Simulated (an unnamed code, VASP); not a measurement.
AgBr: VASP beside the unnamed code

```
Ag Br
1.0
     0.00000    2.90792    2.90792
     2.90792    0.00000    2.90792
     2.90792    2.90792    0.00000
Ag Br
1 1
Direct
  0.00000 0.00000 0.00000
  0.50000 0.50000 0.50000
```

Alike in both runs: task single point; functional BLYP; k mesh 8 × 8 × 8; occupations fermi-dirac, width 0.05 eV; no spin polarisation.

|  | VASP | unnamed code |
| --- | --- | --- |
| version | VASP 6.6.1 | unnamed code |
| potentials or method | VASP PAW PBE potentials, release 64 (Ag, Br) | unnamed-code PAW |
| plane-wave cutoff (eV) | 500 | 420 |
| valence electrons in the cell | 18 | 26 |

VASP gave:

```
gap on the k mesh at the Fermi level (eV) : 0.75
least direct gap on the mesh (eV)         : 2.51
pressure (GPa)                            : 4.0
```

Question: Estimate the unnamed code's values.

Answer: gap on the k mesh at the Fermi level (eV): 0.72; least direct gap on the mesh (eV): 2.48; pressure (GPa): 3.9.

VASP's potentials were made for PBE, not for BLYP. VASP's potentials hold 18 valence electrons a cell and the unnamed code's 26, so a difference there can come from the potentials and not from the codes.

Run times:

- unnamed code: 0.92 s of wall time on 2 threads of an Arm Neoverse V1, started by `dft run input.yaml --threads 2 --pin off --max-ram 5120MiB --backend cpu --events-out ev --progress --plain --runs-dir out`.

Each time is that of a single run on a host shared with other jobs, which can slow it. A run may also have computed things that aren't shown. The unnamed code was a development build. These times show the scale of the cost.
